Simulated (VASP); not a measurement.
# CdIn2O4 (Fd-3m) in VASP: a series of runs

The runs below take CdIn2O4 through relaxation of cell and atoms, with PBE, PBEsol.

Everything below comes from runs of VASP 6.6.1. Logs are shortened: lines on timing, memory, paths and dates and some standing lists are left out, and cuts for length are marked.

**1. The cell of the first run**

Symmetry: Fd-3m, No. 227, cubic system. Conventional cell: a = 9.166 Å, b = 9.166 Å, c = 9.166 Å, α = 90.00°, β = 90.00°, γ = 90.00°. Within 2.8 Å of Cd (site symmetry -43m) lie 4 O at 2.14 Å. Within 2.9 Å of In (site symmetry -3m) lie 6 O at 2.20 Å. Within 2.8 Å of O (site symmetry 3m) lie 1 Cd at 2.14 Å and 3 In at 2.20 Å.

**2. Relaxation of cell and atoms, PBE**

The input, INCAR:

```
ALGO = Normal
EDIFF = 1E-7
EDIFFG = -0.005
ENCUT = 600
GGA = PE
GGA_COMPAT = F
IBRION = 2
ISIF = 3
ISMEAR = -1
LASPH = T
LCHARG = F
LREAL = F
LWAVE = F
NELM = 120
NELMIN = 4
NSW = 80
PREC = Accurate
SIGMA = 0.02
```

The input, KPOINTS:

```
k-points
0
Gamma
  4 4 4
```

The input, POSCAR:

```
CdIn2O4
1.0
    0.0000000000      4.5830000000      4.5830000000
    4.5830000000      0.0000000000      4.5830000000
    4.5830000000      4.5830000000      0.0000000000
Cd In O
2 4 8
Direct
    0.0000000000      0.0000000000      0.0000000000
    0.2500000000      0.2500000000      0.2500000000
    0.6250000000      0.6250000000      0.6250000000
    0.1250000000      0.6250000000      0.6250000000
    0.6250000000      0.6250000000      0.1250000000
    0.6250000000      0.1250000000      0.6250000000
    0.8650000000      0.8650000000      0.8650000000
    0.8450000000      0.3850000000      0.3850000000
    0.8650000000      0.8650000000      0.4050000000
    0.3850000000      0.8450000000      0.3850000000
    0.4050000000      0.8650000000      0.8650000000
    0.3850000000      0.3850000000      0.3850000000
    0.8650000000      0.4050000000      0.8650000000
    0.3850000000      0.3850000000      0.8450000000
```

Potentials or basis: VASP PAW PBE potentials, release 64 (Cd, In_d, O).

Started as:

```console
$ cat potpaw_PBE.64/Cd/POTCAR potpaw_PBE.64/In_d/POTCAR potpaw_PBE.64/O/POTCAR > POTCAR
$ mpirun -np 1 vasp_std > vasp.out
```

OUTCAR:

```text
EDIFF = 1E-7
   EDIFFG = -0.005
   ENCUT = 600
   GGA = PE
   IBRION = 2
   ISIF = 3
   ISMEAR = -1
   LASPH = T
   LREAL = F
   NELM = 120
   NELMIN = 4
   NSW = 80
   PREC = Accurate

 ion  position               nearest neighbor table
   1  0.000  0.000  0.000-   7 2.14   9 2.14  11 2.14  13 2.14   4 3.80   6 3.80   3 3.80   3 3.80
                             5 3.80   6 3.80   3 3.80   4 3.80   5 3.80   5 3.80   6 3.80   4 3.80
   2  0.250  0.250  0.250-  12 2.14  10 2.14   8 2.14  14 2.14   4 3.80   6 3.80   3 3.80   3 3.80
                             4 3.80   5 3.80   3 3.80   5 3.80   6 3.80   5 3.80   6 3.80   4 3.80
   3  0.625  0.625  0.625-   8 2.20   9 2.20  10 2.20  11 2.20  13 2.20  14 2.20   4 3.24   5 3.24
                             6 3.24   5 3.24   6 3.24   4 3.24   1 3.80   2 3.80   1 3.80   2 3.80
   4  0.125  0.625  0.625-   9 2.20  10 2.20  13 2.20  14 2.20   7 2.20  12 2.20   3 3.24   5 3.24
                             6 3.24   3 3.24   5 3.24   6 3.24   1 3.80   2 3.80   2 3.80   1 3.80
   5  0.625  0.625  0.125-   8 2.20  10 2.20  11 2.20  13 2.20  12 2.20   7 2.20   3 3.24   3 3.24
                             4 3.24   6 3.24   6 3.24   4 3.24   1 3.80   2 3.80   1 3.80   2 3.80
   6  0.625  0.125  0.625-   8 2.20   9 2.20  11 2.20  14 2.20  12 2.20   7 2.20   3 3.24   5 3.24
                             3 3.24   4 3.24   5 3.24   4 3.24   1 3.80   2 3.80   1 3.80   2 3.80
   7  0.865  0.865  0.865-   1 2.14   4 2.20   5 2.20   6 2.20
   8  0.845  0.385  0.385-   2 2.14   5 2.20   6 2.20   3 2.20
   9  0.865  0.865  0.405-   1 2.14   4 2.20   6 2.20   3 2.20
  10  0.385  0.845  0.385-   2 2.14   4 2.20   5 2.20   3 2.20
  11  0.405  0.865  0.865-   1 2.14   5 2.20   6 2.20   3 2.20
  12  0.385  0.385  0.385-   2 2.14   4 2.20   5 2.20   6 2.20
  13  0.865  0.405  0.865-   1 2.14   4 2.20   5 2.20   3 2.20
  14  0.385  0.385  0.845-   2 2.14   4 2.20   6 2.20   3 2.20

  LATTYP: Found a face centered cubic cell.
 ALAT       =     9.1660000000

  Lattice vectors:

 A1 = (   0.0000000000,   4.5830000000,   4.5830000000)
 A2 = (   4.5830000000,   0.0000000000,   4.5830000000)
 A3 = (   4.5830000000,   4.5830000000,   0.0000000000)

Analysis of symmetry for initial positions (statically):
=====================================================================
 Subroutine PRICEL returns:
 Original cell was already a primitive cell.

 Routine SETGRP: Setting up the symmetry group for a
 face centered cubic supercell.

 Subroutine GETGRP returns: Found 48 space group operations
 (whereof 24 operations were pure point group operations)
 out of a pool of 48 trial point group operations.

The static configuration has the point symmetry T_d .
 The point group associated with its full space group is O_h .

Analysis of symmetry for dynamics (positions and initial velocities):
=====================================================================
 Subroutine PRICEL returns:
 Original cell was already a primitive cell.

 Routine SETGRP: Setting up the symmetry group for a
 face centered cubic supercell.

 Subroutine GETGRP returns: Found 48 space group operations
 (whereof 24 operations were pure point group operations)
 out of a pool of 48 trial point group operations.

The dynamic configuration has the point symmetry T_d .
 The point group associated with its full space group is O_h .

 Subroutine INISYM returns: Found 48 space group operations
 (whereof 24 operations are pure point group operations),
 and found     1 'primitive' translations

----------------------------------------------------------------------------------------

                                     Primitive cell

  volume of cell :     192.5216

  direct lattice vectors                    reciprocal lattice vectors
     0.000000000  4.583000000  4.583000000    -0.109098844  0.109098844  0.109098844
     4.583000000  0.000000000  4.583000000     0.109098844 -0.109098844  0.109098844
     4.583000000  4.583000000  0.000000000     0.109098844  0.109098844 -0.109098844

  length of vectors
     6.481340756  6.481340756  6.481340756     0.188964740  0.188964740  0.188964740

  position of ions in fractional coordinates (direct lattice)
     0.000000000  0.000000000  0.000000000
     0.250000000  0.250000000  0.250000000
     0.625000000  0.625000000  0.625000000
     0.125000000  0.625000000  0.625000000
     0.625000000  0.625000000  0.125000000
     0.625000000  0.125000000  0.625000000
     0.865000000  0.865000000  0.865000000
     0.845000000  0.385000000  0.385000000
     0.865000000  0.865000000  0.405000000
     0.385000000  0.845000000  0.385000000
     0.405000000  0.865000000  0.865000000
     0.385000000  0.385000000  0.385000000
     0.865000000  0.405000000  0.865000000
     0.385000000  0.385000000  0.845000000

  ion indices of the primitive-cell ions
   primitive index   ion index
                 1           1
                 2           2
                 3           3
                 4           4
                 5           5
                 6           6
                 7           7
                 8           8
                 9           9
                10          10
                11          11
                12          12
                13          13
                14          14

----------------------------------------------------------------------------------------

 KPOINTS: k-points

Automatic generation of k-mesh.
 Grid dimensions read from file:
 generate k-points for:    4    4    4

 Generating k-lattice:

  Cartesian coordinates                     Fractional coordinates (reciprocal lattice)
    -0.027274711  0.027274711  0.027274711     0.250000000  0.000000000  0.000000000
     0.027274711 -0.027274711  0.027274711     0.000000000  0.250000000  0.000000000
     0.027274711  0.027274711 -0.027274711     0.000000000  0.000000000  0.250000000

  Length of vectors
     0.047241185  0.047241185  0.047241185

  Shift w.r.t. Gamma in fractional coordinates (k-lattice)
     0.000000000  0.000000000  0.000000000

 Subroutine IBZKPT returns following result:
 ===========================================

 Found      8 irreducible k-points:

 Following reciprocal coordinates:
            Coordinates               Weight
  0.000000  0.000000  0.000000      1.000000
  0.250000  0.000000  0.000000      8.000000
  0.500000  0.000000  0.000000      4.000000
  0.250000  0.250000  0.000000      6.000000
  0.500000  0.250000  0.000000     24.000000
 -0.250000  0.250000  0.000000     12.000000
  0.500000  0.500000  0.000000      3.000000
 -0.250000  0.500000  0.250000      6.000000
   k-points           NKPTS =      8   k-points in BZ     NKDIM =      8   number of bands    NBANDS=     74
   number of dos      NEDOS =    301   number of ions     NIONS =     14
   total plane-waves  NPLWV = 157464
   dimension x,y,z NGX =    54 NGY =   54 NGZ =   54
   dimension x,y,z NGXF=   108 NGYF=  108 NGZF=  108
   ions per type =               2   4   8
   NGX,Y,Z   is equivalent  to a cutoff of  13.85, 13.85, 13.85 a.u.
   NGXF,Y,Z  is equivalent  to a cutoff of  27.70, 27.70, 27.70 a.u.
 SYSTEM =  unknown system
   PREC   = accura    normal or accurate (medium, high low for compatibility)
   ISTART =      0    job   : 0-new  1-cont  2-samecut
   ICHARG =      2    charge: 1-file 2-atom 10-const
   ISPIN  =      1    spin polarized calculation?
   LNONCOLLINEAR =      F non collinear calculations
   LSORBIT =      F    spin-orbit coupling
   LASPH  =      T    aspherical Exc in radial PAW
   ENCUT  =  600.0 eV  44.10 Ry    6.64 a.u.  12.94 12.94 12.94*2*pi/ulx,y,z
   NELM   =    120;   NELMIN=  4; NELMDL= -5     # of ELM steps
   EDIFF  = 0.1E-06   stopping-criterion for ELM
   LREAL  =      F    real-space projection
   EDIFFG = -.5E-02   stopping-criterion for IOM
   NSW    =     80    number of steps for IOM
   IBRION =      2    ionic relax: 0-MD 1-quasi-New 2-CG
   NFREE  =      1    steps in history (QN), initial steepest desc. (CG)
   ISIF   =      3    stress and relaxation
   ISYM   =      2    0-nonsym 1-usesym 2-fastsym
   POTIM  = 0.5000    time-step for ionic-motion
   TEBEG  =    0.0;   TEEND  =   0.0 temperature during run
   PSTRESS=    0.0 pullay stress
   NELECT =     124.0000    total number of electrons
   NUPDOWN=      -1.0000    fix difference up-down
   EMIN   =  10.00;   EMAX   =-10.00  energy-range for DOS
   EFERMI =   0.00;   METHOD = LEGACY
   ISMEAR =    -1;   SIGMA  =   0.02  broadening in eV -4-tet -1-fermi 0-gaus
   EFERMI_NEDOS =   21; number of points for ismear=-14 and -15
   IALGO  =     38    algorithm
   IMIX   =      4    mixing-type and parameters
     AMIX     =   0.40;   BMIX     =  1.00
     AMIX_MAG =   1.60;   BMIX_MAG =  1.00
  volume/ion in A,a.u.               =      13.75        92.80
  Fermi-wavevector in a.u.,A,eV,Ry     =   1.413803  2.671700 27.195851  1.998839
  Thomas-Fermi vector in A             =   2.535411
   LORBIT       =      0    0 simple, 1 ext, 2 COOP (PROOUT), +10 PAW based schemes
   GGA     = PE    functional components
   LHFCALC =     F    Hartree Fock is set to
   AEXX    =    0.0000 exact exchange contribution
   IVDW    =     0    specifies the selected vdW correction
   LEPSILON=     F    determine dielectric tensor
   LRPA    =     F    only Hartree local field effects (RPA)
 conjugate gradient relaxation of ions
 non-spin polarized calculation
  energy-cutoff  :      600.00
  volume of cell :      192.52
 maximum number of plane-waves:      6442
 NGX is ok and might be reduce to    54

--------------------------------------- Ionic step        1  -------------------------------------------

 number of electron     124.0000015 magnetization

 Free energy of the ion-electron system (eV)
  ---------------------------------------------------
  ext. energy  EPLUGINS =         0.00000000
  ---------------------------------------------------
  free energy    TOTEN  =       -71.31576933 eV

  energy without entropy =      -71.31576933  energy(sigma->0) =      -71.31576933

------------------------ aborting loop because EDIFF is reached ----------------------------------------

  FORCE on cell =-STRESS in cart. coord.  units (eV):
  Direction    XX          YY          ZZ          XY          YZ          ZX
  --------------------------------------------------------------------------------------
  -------------------------------------------------------------------------------------
  Total        8.0420467      8.0420467      8.0420467     -0.0000000      0.0000000     -0.0000000
  in kB       66.9264213     66.9264213     66.9264213     -0.0000000      0.0000000     -0.0000000
  external PRESSURE =      66.9264213 kB  Pullay stress =       0.0000000 kB
[... 225 lines left out ...]
  energy  without entropy=      -71.6904779925  energy(sigma->0) =      -71.69047799

--------------------------------------- Ionic step        6  -------------------------------------------

 number of electron     124.0000010 magnetization

 Free energy of the ion-electron system (eV)
  ---------------------------------------------------
  ext. energy  EPLUGINS =         0.00000000
  ---------------------------------------------------
  free energy    TOTEN  =       -71.69059686 eV

  energy without entropy =      -71.69059686  energy(sigma->0) =      -71.69059686

 E-fermi :   3.5796     XC(G=0): -10.5258

 val. band max:        3.0977681251   @ k =   0.5000   0.0000   0.0000
 cond. band min:       3.9897701883   @ k =   0.0000   0.0000   0.0000
 fundamental gap:      0.8920020632
 Fermi energy:         3.5795807374

 k-point     1 :       0.0000    0.0000    0.0000
  band No.  band energies     occupation
      1     -14.0207      2.00000
      2     -13.4766      2.00000
      3     -13.4766      2.00000
      4     -13.4766      2.00000
      5     -13.2144      2.00000
      6     -12.9887      2.00000
[... 646 lines left out ...]
  FREE ENERGIE OF THE ION-ELECTRON SYSTEM (eV)
  ---------------------------------------------------
  free  energy   TOTEN  =       -71.6905968604 eV

  energy  without entropy=      -71.6905968604  energy(sigma->0) =      -71.69059686

 reached required accuracy - stopping structural energy minimisation
```

Wall time 12 min (1 thread of Oxide Virtual Turin-like, shared host); peak memory 0.46 GiB.

What came out:

```yaml
Free_energy: -71.6906 eV
Relaxed_volume: 14.50 Å³/atom
Relaxed_cell: a = 6.597 Å, b = 6.597 Å, c = 6.597 Å, α = 60.00°, β = 60.00°, γ = 60.00°
Space_group_after_relaxing_to_0.1_Å: Fd-3m (No. 227)
Energy_gained_by_relaxing: 26.8 meV/atom
Ionic_steps: 6
Pressure_after_relaxing: 0.0 GPa
Band_gap_on_the_k_mesh: 0.89 eV (least direct gap 0.96 eV)
```

Step by step:
| step | energy change (eV) | largest force (eV/Å) | pressure (GPa) | volume (Å³) |
| --- | --- | --- | --- | --- |
| 1 | 0.0000 | 0.8822 | 6.69 | 192.52 |
| 2 | -0.2942 | 0.2560 | -3.74 | 208.97 |
| 3 | -0.3378 | 0.3928 | -1.30 | 204.34 |
| 4 | -0.3741 | 0.0419 | 0.33 | 202.56 |
| 5 | -0.3747 | 0.0084 | 0.13 | 202.76 |
| 6 | -0.3748 | 0.0012 | -0.03 | 203.05 |

Final structure:
```yaml
crystal:
  lattice:
    - [0.00000, 4.66506, 4.66506]
    - [4.66506, 0.00000, 4.66506]
    - [4.66506, 4.66506, 0.00000]
  atoms:
    - { symbol: Cd, position: [0.00000, 0.00000, 0.00000] }
    - { symbol: Cd, position: [0.25000, 0.25000, 0.25000] }
    - { symbol: In, position: [0.62500, 0.62500, 0.62500] }
    - { symbol: In, position: [0.12500, 0.62500, 0.62500] }
    - { symbol: In, position: [0.62500, 0.62500, 0.12500] }
    - { symbol: In, position: [0.62500, 0.12500, 0.62500] }
    - { symbol: O, position: [0.86180, 0.86180, 0.86180] }
    - { symbol: O, position: [0.83540, 0.38820, 0.38820] }
    - { symbol: O, position: [0.86180, 0.86180, 0.41460] }
    - { symbol: O, position: [0.38820, 0.83540, 0.38820] }
    - { symbol: O, position: [0.41460, 0.86180, 0.86180] }
    - { symbol: O, position: [0.38820, 0.38820, 0.38820] }
    - { symbol: O, position: [0.86180, 0.41460, 0.86180] }
    - { symbol: O, position: [0.38820, 0.38820, 0.83540] }
```

Caveat: spin-orbit coupling is left out, which moves the levels of the heavy elements. Zero-point motion and thermal expansion aren't in these numbers.

**3. Relaxation of cell and atoms, PBEsol**

This run uses another cell than the first one, of 14.43 Å³/atom.

The input, INCAR:

```
SYSTEM = CdIn2O4
PREC = Accurate
ENCUT = 600
EDIFF = 1E-7
ISMEAR = -1
SIGMA = 0.02
LREAL = .False.
LASPH = .True.
NELM = 120
ALGO = Normal
ISIF = 3
LWAVE = .False.
LCHARG = .False.
GGA = PS
IBRION = 2
NSW = 80
EDIFFG = -0.005
GGA_COMPAT = .False.
NELMIN = 4
```

The input, KPOINTS:

```
Automatic mesh
0
Gamma
  4 4 4
  0 0 0
```

The input, POSCAR:

```
CdIn2O4
1.0
    0.0000000000      4.6574765183      4.6574765183
    4.6574765183      0.0000000000      4.6574765183
    4.6574765183      4.6574765183      0.0000000000
Cd In O
2 4 8
Direct
    0.0000000000      0.0000000000      0.0000000000
    0.2500000000      0.2500000000      0.2500000000
    0.6250000000      0.6250000000      0.6250000000
    0.1250000000      0.6250000000      0.6250000000
    0.6250000000      0.6250000000      0.1250000000
    0.6250000000      0.1250000000      0.6250000000
    0.8619754911      0.8619754911      0.8619754911
    0.8359264733      0.3880245089      0.3880245089
    0.8619754911      0.8619754911      0.4140735267
    0.3880245089      0.8359264733      0.3880245089
    0.4140735267      0.8619754911      0.8619754911
    0.3880245089      0.3880245089      0.3880245089
    0.8619754911      0.4140735267      0.8619754911
    0.3880245089      0.3880245089      0.8359264733
```

Potentials or basis: VASP PAW PBE potentials, release 64 (Cd, In_d, O).

Started as:

```console
$ cat potpaw_PBE.64/Cd/POTCAR potpaw_PBE.64/In_d/POTCAR potpaw_PBE.64/O/POTCAR > POTCAR
$ mpirun -np 1 vasp_std > vasp.out
```

Wall time 16 min (1 thread of Oxide Virtual Turin-like, shared host); peak memory 0.48 GiB.

The run converged. Its results:

```
Free energy                           : -76.9473 eV
Relaxed volume                        : 13.93 Å³/atom
Relaxed cell                          : a = 6.509 Å, b = 6.509 Å, c = 6.509 Å, α = 60.00°, β = 60.00°, γ = 60.00°
Space group after relaxing (to 0.1 Å) : Fd-3m (No. 227)
Energy gained by relaxing             : 7.7 meV/atom
Ionic steps                           : 8
Pressure after relaxing               : 0.0 GPa
Band gap on the k mesh                : 0.95 eV (least direct gap 1.01 eV)
```

The path:
```
step  energy change (eV)  largest force (eV/Å)  pressure (GPa)  volume (Å³)
   1              0.0000                0.1139           -4.78       202.06
   2             -0.0278                0.2765            4.53       189.73
   3             -0.1064                0.0862           -0.08       195.27
   4             -0.1063                0.0905            0.03       195.14
   5             -0.1079                0.0182            0.07       194.93
   6             -0.1080                0.0030            0.09       194.89
   7             -0.1080                0.0037           -0.07       195.09
   8             -0.1080                0.0006            0.00       195.00
```

Final structure:
```
Cd In O
1.0
     0.00000    4.60258    4.60258
     4.60258    0.00000    4.60258
     4.60258    4.60258    0.00000
Cd In O
2 4 8
Direct
  0.00000 0.00000 0.00000
  0.25000 0.25000 0.25000
  0.62500 0.62500 0.62500
  0.12500 0.62500 0.62500
  0.62500 0.62500 0.12500
  0.62500 0.12500 0.62500
  0.86209 0.86209 0.86209
  0.83626 0.38791 0.38791
  0.86209 0.86209 0.41374
  0.38791 0.83626 0.38791
  0.41374 0.86209 0.86209
  0.38791 0.38791 0.38791
  0.86209 0.41374 0.86209
  0.38791 0.38791 0.83626
```

Levels at points of the mesh, in eV from the valence-band top:
| k point | band 59 | band 60 | band 61 | band 62 | band 63 | band 64 | band 65 | band 66 |
| --- | --- | --- | --- | --- | --- | --- | --- | --- |
| (0.00, 0.00, 0.00) | -0.10 | -0.10 | -0.06 | -0.06 | 0.95 | 4.96 | 5.60 | 5.60 |
| (0.50, 0.00, 0.00) | -0.31 | -0.31 | 0.00 | 0.00 | 3.66 | 3.85 | 5.89 | 6.50 |
| (0.50, 0.50, 0.00) | -0.21 | -0.21 | -0.08 | -0.08 | 4.47 | 4.47 | 5.96 | 5.96 |

Caveat: the PAW data sets were made with another functional, which shifts forces and pressure a little; spin-orbit coupling is left out, which moves the levels of the heavy elements. A k mesh can miss the band edges.
